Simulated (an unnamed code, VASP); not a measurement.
# One calculation of HfN, two programs

File INCAR:

```
SYSTEM = HfN
ALGO = Normal
EDIFF = 1E-6
EDIFFG = -0.005
ENCUT = 600
GGA = PE
IBRION = 2
ISIF = 3
ISMEAR = -5
ISPIN = 2
LASPH = .TRUE.
LCHARG = .FALSE.
LMAXMIX = 4
LORBIT = 11
LREAL = .FALSE.
LWAVE = .FALSE.
MAGMOM = 0 0
NELM = 150
NSW = 60
PREC = Accurate
SIGMA = 0.1
```

The input KPOINTS:

```
k-points
0
G
  17 17 17
  0 0 0
```

File POSCAR:

```
HfN
1.0
    0.0000000000      2.1544346900      2.1544346900
    2.1544346900      0.0000000000      2.1544346900
    2.1544346900      2.1544346900      0.0000000000
Hf N
1 1
Direct
    0.0000000000      0.0000000000      0.0000000000
    0.5000000000      0.5000000000      0.5000000000
```

Input for the unnamed code:

```yaml
crystal:
  lattice:
    - [0.0, 2.15443469, 2.15443469]
    - [2.15443469, 0.0, 2.15443469]
    - [2.15443469, 2.15443469, 0.0]
  atoms:
    - { symbol: Hf, position: [0.0, 0.0, 0.0] }
    - { symbol: "N", position: [0.5, 0.5, 0.5] }
kpoints:
  mp_grid: { grid: [17, 17, 17] }
scf:
  occupations: { method: tetrahedron }
hamiltonian:
  xc: pbe
  pseudopotentials: { kind: paw }
output:
  forces: true
  stress: true
relax:
  f_tol: 0.005
  max_steps: 40
  cell: {}
magnetization:
  spin_polarized: true
```

Alike in both runs: task relaxation of cell and atoms; functional PBE; k mesh 17 × 17 × 17; occupations tetrahedron; collinear spin.

|  | VASP | unnamed code |
| --- | --- | --- |
| version | VASP 6.6.1 | unnamed code |
| potentials or method | VASP PAW PBE potentials, release 64 (Hf_pv, N) | PAW with the unnamed code's default frozen-core files, scalar-relativistic |
| plane-wave cutoff (eV) | 600 | 420 |
| valence electrons in the cell | 15 | 31 |

VASP gave:

* gap on the k mesh at the Fermi level, each at its own relaxed structure (eV): none
* relaxed volume (Å³/atom): 11.65
* relaxed length of the cell vector where the two differ most in proportion (Å): 3.206

Task: Estimate the unnamed code's values.

Result: gap on the k mesh at the Fermi level, each at its own relaxed structure (eV): none; relaxed volume (Å³/atom): 11.76; relaxed length of the cell vector where the two differ most in proportion (Å): 3.216.

A gap of «none» marks a metal or a gap that the smearing closes. VASP's potentials hold 15 valence electrons a cell and the unnamed code's 31, so a difference there can come from the potentials and not from the codes. The unnamed code's warnings: band table not solved further, forces under tetrahedra, no starting moments, tetrahedron derivatives may miss energy slope.

Neither program's run includes spin-orbit coupling. Noted on VASP's run: the volume moved by over 15 %.

How long it took:

|  | unnamed code | VASP |
| --- | --- | --- |
| wall time | 19 s | not given |
| run on | 2 threads | 1 core |
| processor | Intel Xeon Platinum 8375C (Ice Lake) | Intel Xeon 6975P-C (Granite Rapids) |
| launch command | `dft run input.yaml --threads 2 --pin off --max-ram 4096MiB --backend cpu --events-out ev --progress --plain --runs-dir out` | `mpirun -np 1 vasp_std > vasp.out` |

Each time is that of a single run on a host shared with other jobs, which can slow it. The unnamed code's time covers its whole relaxation, of 8 steps. The unnamed code was a development build.
